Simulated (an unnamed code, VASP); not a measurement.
# Two plane-wave programs on PbSe

```
Pb Se
1.0
     0.00000    3.01023    3.01023
     3.01023    0.00000    3.01023
     3.01023    3.01023    0.00000
Pb Se
1 1
Direct
  0.50000 0.50000 0.50000
  0.00000 0.00000 0.00000
```

Alike in both runs: task single point; functional PBEsol; k mesh 10 × 10 × 10; occupations gaussian, width 0.05 eV; no spin polarisation.

|  | VASP | unnamed code |
| --- | --- | --- |
| version | VASP 6.6.1 | unnamed code |
| potentials or method | VASP PAW PBE potentials, release 64 (Pb_d, Se) | scalar-relativistic, plane waves, PAW |
| plane-wave cutoff (eV) | 520 | 420 |
| valence electrons in the cell | 20 | 30 |

|  | VASP | unnamed code | unnamed code less VASP |
| --- | --- | --- | --- |
| gap on the k mesh at the Fermi level (eV) | 0.02 | 0.02 | -0.004 |
| least direct gap on the mesh (eV) | 0.02 | 0.02 | -0.004 |
| pressure (GPa) | 2.4 | 2.4 | 0.00 |

VASP's potentials were made for PBE, not for PBEsol. The functional is the same, so the differences come from potentials, cutoffs and numerics. VASP's potentials hold 20 valence electrons a cell and the unnamed code's 30, so a difference there can come from the potentials and not from the codes.

Spin-orbit coupling is off throughout.
